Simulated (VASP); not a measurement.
A run of VASP 6.6.1:

Contents of INCAR:

```
SYSTEM = Ni
PREC     = Accurate       ! precision mode
ENCUT    = 600            ! plane-wave cutoff, eV
EDIFF    = 1E-6           ! SCF threshold, eV
ISMEAR   = -1             ! smearing method
SIGMA    = 0.1            ! smearing width, eV
LREAL    = .FALSE.        ! projectors in reciprocal space
LASPH    = .TRUE.         ! aspherical terms in the spheres
NELM     = 120            ! most SCF steps
ALGO     = Normal         ! electronic algorithm
ISIF     = 2              ! what is computed and relaxed
LWAVE    = .FALSE.        ! write WAVECAR
LCHARG   = .FALSE.        ! write CHGCAR
NBANDS   = 17             ! bands
GGA_COMPAT= .FALSE.
```

KPOINTS

```
regular mesh
0
G
  17 17 17
  0 0 0
```

Contents of POSCAR:

```
Ni
1.0
   -2.8689711766      2.8693822402      1.1841905167
    2.8693822402     -2.8689711766      1.1841905167
    1.4922226764      1.4922226764     -1.1834376530
Ni
2
Direct
    0.0000233866      0.9999766134      1.0000000000
    0.7499766134      0.2500233866      0.5000000000
```

Potentials or basis: VASP PAW LDA potentials, release 64 (Ni).

Launch:

```bash
$ cat potpaw_LDA.64/Ni/POTCAR > POTCAR
$ mpirun -np 1 vasp_std > vasp.out
```

Hardware: 1 thread of Oxide Virtual Turin-like Processor (shared host).

**Question.** How long does it take, and how much memory?

**Answer.** It took 12 min on 1 thread of Oxide Virtual Turin-like Processor (shared host), peak memory 0.5 GiB. Counts: scf iterations 12, k points 1305.
